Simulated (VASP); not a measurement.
Write the native input for VASP 6.6.1 that does the following.

```yaml
Task: single point
Functional: LDA
Potentials_or_basis: VASP PAW LDA potentials, release 64 (Cd, Te)
Cutoff: 500 eV
k_mesh: 10 × 10 × 10
Occupations: gaussian, width 0.02 eV
Spin: no spin polarisation
Dipole_correction: no
Further_INCAR_settings: ALGO = Normal; EDIFF = 1e-06; NBANDS = 16
```

The structure of CdTe lies in POSCAR:

```
CdTe
1.0
    0.0000000000      3.2043329265      3.2043329265
    3.2043329265      0.0000000000      3.2043329265
    3.2043329265      3.2043329265      0.0000000000
Cd Te
1 1
Direct
    0.0000000000      0.0000000000      0.0000000000
    0.2500000000      0.2500000000      0.2500000000
```

One way to write it, as run:

INCAR

```
PREC = Accurate
ENCUT = 500
EDIFF = 1E-6
ISMEAR = 0
SIGMA = 0.02
LREAL = False
LASPH = True
NELM = 120
ALGO = Normal
ISIF = 2
LWAVE = False
LCHARG = False
NBANDS = 16
GGA_COMPAT = False
```

KPOINTS

```
Automatic mesh
0
Gamma
  10 10 10
```

Potentials or basis: VASP PAW LDA potentials, release 64 (Cd, Te).

Command:

```console
$ cat potpaw_LDA.64/Cd/POTCAR potpaw_LDA.64/Te/POTCAR > POTCAR
$ mpirun -np 1 vasp_std > vasp.out
```

Results of the run:

- Pressure: 0.3 GPa
- Band gap on the k mesh: 0.66 eV

Caveat: semilocal functionals underestimate gaps, and a narrow one can read as zero; spin-orbit coupling is left out, which moves the levels of the heavy elements.

It took 34 s on 1 thread of Intel Xeon 8481C (shared host), peak memory 0.2 GiB.
